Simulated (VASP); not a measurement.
# NaSr2Sn3 (R-3m) in VASP: a series of runs

NaSr2Sn3 is run at these levels: PBE; tasks: single point, relaxation of cell and atoms.

All numbers are computed with VASP 6.6.1; they aren't measurements. Logs are shortened: lines on timing, memory, paths and dates and some standing lists are left out, and cuts for length are marked.

### 1 The cell of the first run

It takes space group R-3m (No. 166, trigonal). Conventional cell: a = 6.467 Å, b = 6.467 Å, c = 15.194 Å, α = 90.00°, β = 90.00°, γ = 120.00°. Within 4.1 Å of Na (site symmetry -3m) lie 6 Sn at 3.15 Å and 6 Sr at 3.78 Å. Within 4.8 Å of Sr (site symmetry 3m) lie 9 Sn at 3.65 to 3.76 Å and 3 Na at 3.78 Å and 4 Sr at 3.85 to 3.93 Å. Sn (site symmetry 2/m) has 2 Na at 3.15 Å and 4 Sn at 3.23 Å and 6 Sr at 3.65 to 3.76 Å within 4.1 Å.

The cell was generated, and may not be a known phase.

### 2 Single point, PBE

INCAR

```
  PREC = Accurate
  ENCUT = 520
  EDIFF = 1E-6
  ISMEAR = 0
  SIGMA = 0.1
  LREAL = F
  LASPH = T
  NELM = 80
  ALGO = Fast
  ISIF = 2
  LWAVE = F
  LCHARG = T
  GGA = PE
  LELF = T
  LVHAR = T
  NBANDS = 44
```

KPOINTS

```
regular mesh
0
Gamma
  6 6 6
```

POSCAR

```
NaSr2Sn3
1.0
    3.2334058999      1.8668077834      5.0646616939
   -3.2334058999      1.8668077834      5.0646616939
    0.0000000000     -3.7336155168      5.0646617123
Na Sr Sn
1 2 3
Direct
    0.5000000000      0.5000000000      0.5000000000
    0.1265870000      0.1265870000      0.1265870000
    0.8734130000      0.8734130000      0.8734130000
    0.5000000000      0.5000000000      0.0000000000
    0.5000000000      0.0000000000      0.5000000000
    0.0000000000      0.5000000000      0.5000000000
```

Potentials or basis: VASP PAW PBE potentials, release 64 (Na_pv, Sr_sv, Sn_d).

Launch:

```console
cat potpaw_PBE.64/Na_pv/POTCAR potpaw_PBE.64/Sr_sv/POTCAR potpaw_PBE.64/Sn_d/POTCAR > POTCAR
mpirun -np 1 vasp_std > vasp.out
```

OUTCAR:

```text
PREC = Accurate
   ENCUT = 520
   EDIFF = 1E-6
   ISMEAR = 0
   LREAL = F
   LASPH = T
   NELM = 80
   ISIF = 2
   GGA = PE

 ion  position               nearest neighbor table
   1  0.500  0.500  0.500-   4 3.15   4 3.15   6 3.15   5 3.15   5 3.15   6 3.15   3 3.78   2 3.78
                             3 3.78   2 3.78   3 3.78   2 3.78
   2  0.127  0.127  0.127-   5 3.65   6 3.65   4 3.65   4 3.76   4 3.76   5 3.76   6 3.76   6 3.76
                             5 3.76   1 3.78   1 3.78   1 3.78   3 3.85   3 3.93   3 3.93   3 3.93
   3  0.873  0.873  0.873-   5 3.65   6 3.65   4 3.65   4 3.76   4 3.76   6 3.76   5 3.76   6 3.76
                             5 3.76   1 3.78   1 3.78   1 3.78   2 3.85   2 3.93   2 3.93   2 3.93
   4  0.500  0.500  0.000-   1 3.15   1 3.15   5 3.23   6 3.23   5 3.23   6 3.23   3 3.65   2 3.65
                             3 3.76   2 3.76   3 3.76   2 3.76
   5  0.500  0.000  0.500-   1 3.15   1 3.15   6 3.23   6 3.23   4 3.23   4 3.23   3 3.65   2 3.65
                             3 3.76   2 3.76   3 3.76   2 3.76
   6  0.000  0.500  0.500-   1 3.15   1 3.15   5 3.23   5 3.23   4 3.23   4 3.23   3 3.65   2 3.65
                             3 3.76   2 3.76   2 3.76   3 3.76

  LATTYP: Found a trigonal (rhomboedric) cell.
 ALAT       =     6.2921127682
 COS(alpha) =     0.4718497940

  Lattice vectors:

 A1 = (   3.2334058999,   1.8668077834,   5.0646616939)
 A2 = (  -3.2334058999,   1.8668077834,   5.0646616939)
 A3 = (   0.0000000000,  -3.7336155168,   5.0646617123)

Analysis of symmetry for initial positions (statically):
=====================================================================
 Subroutine PRICEL returns:
 Original cell was already a primitive cell.

 Routine SETGRP: Setting up the symmetry group for a
 trigonal (rhombohedral) supercell.

 Subroutine GETGRP returns: Found 12 space group operations
 (whereof 12 operations were pure point group operations)
 out of a pool of 12 trial point group operations.

The static configuration has the point symmetry D_3d.

Analysis of symmetry for dynamics (positions and initial velocities):
=====================================================================
 Subroutine PRICEL returns:
 Original cell was already a primitive cell.

 Routine SETGRP: Setting up the symmetry group for a
 trigonal (rhombohedral) supercell.

 Subroutine GETGRP returns: Found 12 space group operations
 (whereof 12 operations were pure point group operations)
 out of a pool of 12 trial point group operations.

The dynamic configuration has the point symmetry D_3d.

 Subroutine INISYM returns: Found 12 space group operations
 (whereof 12 operations are pure point group operations),
 and found     1 'primitive' translations

----------------------------------------------------------------------------------------

                                     Primitive cell

  volume of cell :     183.4263

  direct lattice vectors                    reciprocal lattice vectors
     3.233405900  1.866807783  5.064661694     0.154635705  0.089278966  0.065815518
    -3.233405900  1.866807783  5.064661694    -0.154635705  0.089278966  0.065815518
     0.000000000 -3.733615517  5.064661712     0.000000000 -0.178557931  0.065815519

  length of vectors
     6.292112768  6.292112768  6.292112768     0.190301385  0.190301385  0.190301385

  position of ions in fractional coordinates (direct lattice)
     0.500000000  0.500000000  0.500000000
     0.126587000  0.126587000  0.126587000
     0.873413000  0.873413000  0.873413000
     0.500000000  0.500000000  1.000000000
     0.500000000  0.000000000  0.500000000
     0.000000000  0.500000000  0.500000000

  ion indices of the primitive-cell ions
   primitive index   ion index
                 1           1
                 2           2
                 3           3
                 4           4
                 5           5
                 6           6

----------------------------------------------------------------------------------------

 KPOINTS: regular mesh

Automatic generation of k-mesh.
 Grid dimensions read from file:
 generate k-points for:    6    6    6

 Generating k-lattice:

  Cartesian coordinates                     Fractional coordinates (reciprocal lattice)
     0.025772617  0.014879828  0.010969253     0.166666667 -0.000000000 -0.000000000
    -0.025772617  0.014879828  0.010969253    -0.000000000  0.166666667 -0.000000000
     0.000000000 -0.029759655  0.010969253    -0.000000000 -0.000000000  0.166666667

  Length of vectors
     0.031716898  0.031716898  0.031716898

  Shift w.r.t. Gamma in fractional coordinates (k-lattice)
     0.000000000  0.000000000  0.000000000

 Subroutine IBZKPT returns following result:
 ===========================================

 Found     32 irreducible k-points:

 Following reciprocal coordinates:
            Coordinates               Weight
  0.000000  0.000000  0.000000      1.000000
  0.166667  0.000000  0.000000      6.000000
  0.333333  0.000000  0.000000      6.000000
  0.500000  0.000000 -0.000000      3.000000
  0.166667  0.166667  0.000000      6.000000
  0.333333  0.166667  0.000000     12.000000
[... 16 lines left out ...]
  0.500000  0.500000  0.166667      6.000000
 -0.333333  0.500000  0.166667     12.000000
 [... further k-points ...]
   k-points           NKPTS =     32   k-points in BZ     NKDIM =     32   number of bands    NBANDS=     44
   number of dos      NEDOS =    301   number of ions     NIONS =      6
   total plane-waves  NPLWV = 110592
   dimension x,y,z NGX =    48 NGY =   48 NGZ =   48
   dimension x,y,z NGXF=    96 NGYF=   96 NGZF=   96
   ions per type =               1   2   3
   NGX,Y,Z   is equivalent  to a cutoff of  12.68, 12.68, 12.68 a.u.
   NGXF,Y,Z  is equivalent  to a cutoff of  25.36, 25.36, 25.36 a.u.
 SYSTEM =  unknown system
   PREC   = accura    normal or accurate (medium, high low for compatibility)
   ISTART =      0    job   : 0-new  1-cont  2-samecut
   ICHARG =      2    charge: 1-file 2-atom 10-const
   ISPIN  =      1    spin polarized calculation?
   LNONCOLLINEAR =      F non collinear calculations
   LSORBIT =      F    spin-orbit coupling
   LASPH  =      T    aspherical Exc in radial PAW
   ENCUT  =  520.0 eV  38.22 Ry    6.18 a.u.  11.70 11.70 11.70*2*pi/ulx,y,z
   NELM   =     80;   NELMIN=  2; NELMDL= -5     # of ELM steps
   EDIFF  = 0.1E-05   stopping-criterion for ELM
   LREAL  =      F    real-space projection
   EDIFFG = 0.1E-04   stopping-criterion for IOM
   NSW    =      0    number of steps for IOM
   IBRION =     -1    ionic relax: 0-MD 1-quasi-New 2-CG
   NFREE  =      0    steps in history (QN), initial steepest desc. (CG)
   ISIF   =      2    stress and relaxation
   ISYM   =      2    0-nonsym 1-usesym 2-fastsym
   POTIM  = 0.5000    time-step for ionic-motion
   TEBEG  =    0.0;   TEEND  =   0.0 temperature during run
   PSTRESS=    0.0 pullay stress
   NELECT =      69.0000    total number of electrons
   NUPDOWN=      -1.0000    fix difference up-down
   EMIN   =  10.00;   EMAX   =-10.00  energy-range for DOS
   EFERMI =   0.00;   METHOD = LEGACY
   ISMEAR =     0;   SIGMA  =   0.10  broadening in eV -4-tet -1-fermi 0-gaus
   EFERMI_NEDOS =   21; number of points for ismear=-14 and -15
   IALGO  =     68    algorithm
   IMIX   =      4    mixing-type and parameters
     AMIX     =   0.40;   BMIX     =  1.00
     AMIX_MAG =   1.60;   BMIX_MAG =  1.00
  volume/ion in A,a.u.               =      30.57       206.30
  Fermi-wavevector in a.u.,A,eV,Ry     =   1.181782  2.233244 19.002014  1.396609
  Thomas-Fermi vector in A             =   2.318049
   LORBIT       =      0    0 simple, 1 ext, 2 COOP (PROOUT), +10 PAW based schemes
   GGA     = PE    functional components
   LHFCALC =     F    Hartree Fock is set to
   AEXX    =    0.0000 exact exchange contribution
   IVDW    =     0    specifies the selected vdW correction
   LEPSILON=     F    determine dielectric tensor
   LRPA    =     F    only Hartree local field effects (RPA)
 non-spin polarized calculation
 RMM-DIIS sequential band-by-band and
 Gauss-broadening in eV      SIGMA  =   0.10
  energy-cutoff  :      520.00
  volume of cell :      183.43
 maximum number of plane-waves:      4978
   NGX = 23   NGY = 23   NGZ = 23

 number of electron      68.9999991 magnetization

 Free energy of the ion-electron system (eV)
  ---------------------------------------------------
  ext. energy  EPLUGINS =         0.00000000
  ---------------------------------------------------
  free energy    TOTEN  =       -18.77077748 eV

  energy without entropy =      -18.75243582  energy(sigma->0) =      -18.76160665

 E-fermi :   4.8399     XC(G=0):  -9.1804

 val. band max:        4.8219564322   @ k =  -0.3333   0.1667  -0.0000
 cond. band min:       4.8629531422   @ k =  -0.3333  -0.3333   0.1667
 fundamental gap:      0.0409967100
 Fermi energy:         4.8399120651

 k-point     1 :       0.0000    0.0000    0.0000
  band No.  band energies     occupation
      1     -31.2348      2.00000
      2     -31.2038      2.00000
      3     -19.0790      2.00000
      4     -19.0739      2.00000
      5     -19.0739      2.00000
      6     -16.4776      2.00000
[... 36 lines left out ...]
     43       9.3253      0.00000
     44       9.3856      0.00000

 k-point     2 :       0.1667    0.0000    0.0000
  band No.  band energies     occupation
      1     -31.2333      2.00000
      2     -31.2053      2.00000
      3     -19.0793      2.00000
      4     -19.0741      2.00000
      5     -19.0740      2.00000
      6     -16.4673      2.00000
[... 36 lines left out ...]
     43       8.9202      0.00000
     44       9.2951      0.00000

 k-point     3 :       0.3333    0.0000    0.0000
  band No.  band energies     occupation
      1     -31.2299      2.00000
      2     -31.2087      2.00000
      3     -19.0802      2.00000
      4     -19.0743      2.00000
      5     -19.0740      2.00000
      6     -16.4510      2.00000
[... 976 lines left out ...]
     43       8.1653      0.00000
     44       8.8571      0.00000

 k-point    24 :      -0.3333    0.5000    0.1667
  band No.  band energies     occupation
      1     -31.2205      2.00000
      2     -31.2181      2.00000
      3     -19.0820      2.00000
      4     -19.0750      2.00000
      5     -19.0744      2.00000
      6     -16.4354      2.00000
[... 36 lines left out ...]
     43       8.1388      0.00000
     44       8.4031      0.00000

 [... further k-points ...]
[... 5 lines left out ...]
  --------------------------------------------------------------------------------------
  -------------------------------------------------------------------------------------
  Total        0.0069831      0.0069831      0.0070328      0.0000000      0.0000000      0.0000000
  in kB        0.0609952      0.0609952      0.0614293      0.0000000      0.0000000      0.0000000
  external PRESSURE =       0.0611399 kB  Pullay stress =       0.0000000 kB

 VOLUME and BASIS-vectors are now :
 -----------------------------------------------------------------------------
  energy-cutoff  :      520.00
  volume of cell :      183.43
      direct lattice vectors                 reciprocal lattice vectors
     3.233405900  1.866807783  5.064661694     0.154635705  0.089278966  0.065815518
    -3.233405900  1.866807783  5.064661694    -0.154635705  0.089278966  0.065815518
     0.000000000 -3.733615517  5.064661712     0.000000000 -0.178557931  0.065815519

 POSITION                                       TOTAL-FORCE (eV/Angst)
 -----------------------------------------------------------------------------------
      0.00000      0.00000      7.59699        -0.000000     -0.000000      0.000000
      0.00000      0.00000      1.92336        -0.000000     -0.000000     -0.000067
      0.00000      0.00000     13.27062        -0.000000      0.000000      0.000067
      0.00000      1.86681      5.06466         0.000000     -0.000000      0.000000
      1.61670     -0.93340      5.06466         0.000000     -0.000000      0.000000
     -1.61670     -0.93340      5.06466        -0.000000     -0.000000      0.000000
 -----------------------------------------------------------------------------------
    total drift:                                0.000000      0.000000     -0.000000

  FREE ENERGIE OF THE ION-ELECTRON SYSTEM (eV)
  ---------------------------------------------------
  free  energy   TOTEN  =       -18.7707774753 eV

  energy  without entropy=      -18.7524358189  energy(sigma->0) =      -18.76160665
```

Run time: 8.2 min. Hardware: 1 thread of Intel Xeon 6975P-C (Granite Rapids), shared host; peak memory 0.47 GiB.

What came out:

| Item | Value |
| --- | --- |
| Free energy | -18.7708 eV |
| Pressure | 0.0 GPa |
| Band gap on the k mesh | zero (an odd number of electrons rules out a gap without spin polarisation) |

Caveat: spin-orbit coupling is left out, which moves the levels of the heavy elements.

### 3 Relaxation of cell and atoms, PBE

INCAR

```
SYSTEM = NaSr2Sn3
ALGO     = Fast           ! electronic algorithm
EDIFF    = 1E-6           ! SCF threshold, eV
EDIFFG   = -0.01          ! ionic threshold
ENCUT    = 600            ! plane-wave cutoff, eV
GGA      = PE             ! functional
IBRION   = 2              ! ionic algorithm
ISIF     = 3              ! what is computed and relaxed
ISMEAR   = 0              ! smearing method
LASPH    = .True.         ! aspherical terms in the spheres
LCHARG   = .False.        ! write CHGCAR
LREAL    = .False.        ! projectors in reciprocal space
LWAVE    = .False.        ! write WAVECAR
NELM     = 100            ! most SCF steps
NSW      = 100            ! ionic steps
PREC     = Accurate       ! precision mode
SIGMA    = 0.1            ! smearing width, eV
```

KPOINTS

```
k-points
0
Gamma
  6 6 6
  0 0 0
```

Edit POSCAR of step 2 so:

```diff
@@ -2,5 +2,5 @@
 1.0
-    3.2334058999      1.8668077834      5.0646616939
-   -3.2334058999      1.8668077834      5.0646616939
-    0.0000000000     -3.7336155168      5.0646617123
+    3.2334059000      1.8668078000      5.0646617000
+   -3.2334059000      1.8668078000      5.0646617000
+    0.0000000000     -3.7336155000      5.0646617000
 Na Sr Sn
```

Potentials or basis: VASP PAW PBE potentials, release 64 (Na_pv, Sr_sv, Sn_d).

Launch:

```console
cat potpaw_PBE.64/Na_pv/POTCAR potpaw_PBE.64/Sr_sv/POTCAR potpaw_PBE.64/Sn_d/POTCAR > POTCAR
mpirun -np 1 vasp_std > vasp.out
```

Wall time 9.7 min (1 thread of Intel Xeon 6975P-C (Granite Rapids), shared host); peak memory 0.52 GiB.

The run converged. Its results:

| Property | Result |
| --- | --- |
| Free energy | -18.7707 eV |
| Pressure after relaxing | 0.0 GPa |
| Band gap on the k mesh | zero (an odd number of electrons rules out a gap without spin polarisation) |

Final structure:
```
Na Sr Sn
1.0
     3.23341    1.86681    5.06466
    -3.23341    1.86681    5.06466
     0.00000   -3.73362    5.06466
Na Sr Sn
1 2 3
Direct
  0.50000 0.50000 0.50000
  0.12659 0.12659 0.12659
  0.87341 0.87341 0.87341
  0.50000 0.50000 0.00000
  0.50000 0.00000 0.50000
  0.00000 0.50000 0.50000
```

Levels at points of the mesh, in eV from the Fermi level:
```csv
k point,band 33,band 34,band 35,band 36,band 37,band 38
"(0.00, 0.00, 0.00)",-1.84,-0.79,-0.79,-0.04,1.07,2.29
"(0.50, 0.00, 0.00)",-0.53,-0.18,0.08,0.42,0.66,1.05
"(0.50, 0.50, 0.00)",-0.06,0.11,0.38,0.60,0.71,1.74
"(0.50, 0.50, 0.50)",-2.26,0.06,0.06,0.48,2.52,2.52
```

Caveat: spin-orbit coupling is left out, which moves the levels of the heavy elements.

The gap in the log of VASP goes by the Fermi energy; the results here count the filled bands.